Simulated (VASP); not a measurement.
**Ga2S3: single point with PBE**

The system is Ga2S3.

```
Ga S
1.0
     7.51059    0.15119   -0.15050
     0.15119    8.19257   -0.10831
    -0.15050   -0.10831    8.32836
Ga S
8 12
Direct
  0.74603 0.79659 0.61011
  0.48121 0.09141 0.69316
  0.58330 0.00670 0.19321
  0.05377 0.05557 0.31257
  0.80785 0.47950 0.05280
  0.24361 0.40293 0.29448
  0.96957 0.73524 0.40384
  0.93911 0.36694 0.67165
  0.79921 0.12750 0.79393
  0.27230 0.68471 0.35304
  0.30892 0.15584 0.13747
  0.78347 0.17482 0.04974
  0.20457 0.23597 0.56503
  0.95494 0.40562 0.31718
  0.50395 0.84640 0.80206
  0.66193 0.05921 0.46525
  0.79562 0.77019 0.16567
  0.56798 0.46516 0.86442
  0.05129 0.48540 0.90297
  0.65956 0.49748 0.63485
```

```
Program                : VASP 6.6.1
Task                   : single point
Functional             : PBE
Potentials or basis    : VASP PAW PBE potentials, release 64 (Ga_d, S)
Cutoff                 : 400 eV
k mesh                 : 1 × 1 × 1
Occupations            : fermi-dirac, width 0.05 eV
Spin                   : no spin polarisation
Dipole correction      : no
Further INCAR settings : ALGO = Normal; EDIFF = 1e-06; NBANDS = 104; ISYM = 0
```

- Pressure: -1.5 GPa
- Largest force: 2.161 eV/Å

Forces on the atoms (eV/Å):
```
Ga  -0.809  0.050  0.934
Ga  -0.207  0.403 -0.258
Ga   0.271 -0.094 -0.270
Ga   0.312  0.067 -0.049
Ga   0.786  0.316 -0.068
Ga   0.953  0.336  0.197
Ga   0.718 -0.407 -0.459
Ga   0.522 -0.312  0.939
S   -0.369 -0.268  0.221
S   -0.268 -0.488  0.142
S    0.026  0.396  0.403
S    0.291 -0.130 -0.278
S    0.388 -0.147 -0.294
S   -2.148 -0.226 -0.074
S    0.114 -0.048 -0.358
S    0.224  0.272 -0.176
S   -0.482  0.188 -0.188
S   -0.366  0.242 -1.070
S   -0.016  0.075  0.075
S    0.061 -0.226  0.632
```

Stress tensor (GPa, compression positive):
```
-1.44  2.13  0.97
 2.13 -0.36 -0.37
 0.97 -0.37 -2.72
```

Levels at points of the mesh, in eV from the Fermi level:
```tsv
k point	band 86	band 87	band 88	band 89	band 90	band 91
(0.00, 0.00, 0.00)	-0.94	-0.73	-0.55	0.54	0.90	1.09
```

Wall time 2.5 min on 1 thread of Intel Xeon 8481C (shared host), peak memory 0.35 GiB.

Caveat: the k points lie up to 0.84 Å⁻¹ apart, too coarse for converged energies, forces and pressures; the atoms stand as in a frame of molecular dynamics.
